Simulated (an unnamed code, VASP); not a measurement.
**Sr: VASP beside the unnamed code**

The input INCAR:

```
SYSTEM = Sr
ALGO     = Normal         ! electronic algorithm
EDIFF    = 1E-6           ! SCF threshold, eV
ENCUT    = 520            ! plane-wave cutoff, eV
GGA      = PE             ! functional
ISIF     = 2              ! what is computed and relaxed
ISMEAR   = 0              ! smearing method
IVDW     = 12             ! dispersion correction
LASPH    = .True.         ! aspherical terms in the spheres
LCHARG   = .False.        ! write CHGCAR
LREAL    = .False.        ! projectors in reciprocal space
LWAVE    = .False.        ! write WAVECAR
NBANDS   = 28             ! bands
NELM     = 80             ! most SCF steps
PREC     = Accurate       ! precision mode
SIGMA    = 0.1            ! smearing width, eV
```

KPOINTS

```
k-points
0
Gamma
  6 6 2
  0 0 0
```

Contents of POSCAR:

```
Sr
1.0
    4.2860380931      0.0000000000      0.0000000000
   -2.1430190465      3.7118178703      0.0000000000
    0.0000000000      0.0000000000     13.9972001958
Sr
4
Direct
    0.0000000000      0.0000000000      0.0000000000
    0.3333333333      0.6666666667      0.2500000000
    0.0000000000      0.0000000000      0.5000000000
    0.6666666667      0.3333333333      0.7500000000
```

Input for the unnamed code:

```yaml
crystal:
  lattice:
    - [4.2860380931, 0.0, 0.0]
    - [-2.1430190465, 3.7118178703, 0.0]
    - [0.0, 0.0, 13.9972001958]
  atoms:
    - { symbol: Sr, position: [0.0, 0.0, 0.0] }
    - { symbol: Sr, position: [0.3333333333, 0.6666666667, 0.25] }
    - { symbol: Sr, position: [0.0, 0.0, 0.5] }
    - { symbol: Sr, position: [0.6666666667, 0.3333333333, 0.75] }
basis:
  ecutwfc: 420
kpoints:
  mp_grid: { grid: [6, 6, 2] }
hamiltonian:
  xc: pbe
  dispersion: d3bj
scf:
  occupations: { method: gaussian, width: 0.1 }
output:
  forces: true
  stress: true
  eigenvalues: true
```

Alike in both runs: task single point; functional PBE; dispersion D3(BJ); k mesh 6 × 6 × 2; occupations gaussian, width 0.1 eV; no spin polarisation.

|  | VASP | unnamed code |
| --- | --- | --- |
| version | VASP 6.6.1 | unnamed code |
| potentials or method | VASP PAW PBE potentials, release 64 (Sr_sv) | scalar-relativistic, plane waves, PAW |
| plane-wave cutoff (eV) | 520 | 420 |
| valence electrons in the cell | 40 | 40 |

|  | VASP | unnamed code | unnamed code less VASP |
| --- | --- | --- | --- |
| gap on the k mesh at the Fermi level (eV) | none | none | - |
| pressure (GPa) | -0.6 | -0.6 | -0.01 |

A gap of «none» marks a metal or a gap that the smearing closes.

How long it took:

- unnamed code: 3.5 s of wall time on 1 thread of an Arm Neoverse V1, started by `dft run input.yaml --threads 1 --pin off --max-ram 2560MiB --backend cpu --events-out ev --progress --plain --runs-dir out`.

Each time is that of a single run on a host shared with other jobs, which can slow it. A time includes anything else that the run computed. The unnamed code was a development build. These times show the scale of the cost.
